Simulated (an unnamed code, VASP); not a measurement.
# One calculation of Ir3Pt, two programs

```
CELL_PARAMETERS angstrom
0.00000 3.12439 3.12439
3.12439 0.00000 3.12439
3.12439 3.12439 0.00000
ATOMIC_POSITIONS crystal
Ir 0.25000 0.25000 0.25000
Ir 0.00000 0.00000 0.00000
Ir 0.75000 0.75000 0.75000
Pt 0.50000 0.50000 0.50000
```

Alike in both runs: functional PBE; k mesh 6 × 6 × 6; occupations gaussian, width 0.1 eV; no spin polarisation.

The unnamed code relaxed the structure, and its values are those at the end. VASP's run is a single point on that final structure, the one shown.

|  | VASP | unnamed code |
| --- | --- | --- |
| version | VASP 6.6.1 | unnamed code |
| potentials or method | VASP PAW PBE potentials, release 64 (Ir, Pt) | scalar-relativistic, plane waves, PAW |
| plane-wave cutoff (eV) | 500 | 420 |
| valence electrons in the cell | 37 | 69 |

|  | VASP | unnamed code | unnamed code less VASP |
| --- | --- | --- | --- |
| gap on the k mesh at the Fermi level (eV) | none | none | - |
| pressure (GPa) | 0.1 | 0.0 | -0.16 |

A gap of «none» marks a metal or a gap that the smearing closes. VASP's potentials hold 37 valence electrons a cell and the unnamed code's 69, so a difference there can come from the potentials and not from the codes.

Neither program's run includes spin-orbit coupling.

How long it took:

|  | unnamed code | VASP |
| --- | --- | --- |
| wall time | 6.7 s | not given |
| run on | 1 thread | 1 core |
| processor | Intel Xeon at 2.8 GHz (Skylake/Cascade Lake) | Intel Xeon (Emerald Rapids) |
| launch command | `dft run input.yaml --threads 1 --pin off --max-ram 2560MiB --backend cpu --events-out ev --progress --plain --runs-dir out` | `mpirun -np 1 vasp_std > vasp.out` |

Each run was timed once on a shared host, so it is rough. The unnamed code's time covers its whole relaxation, of 4 steps. The unnamed code was a development build.
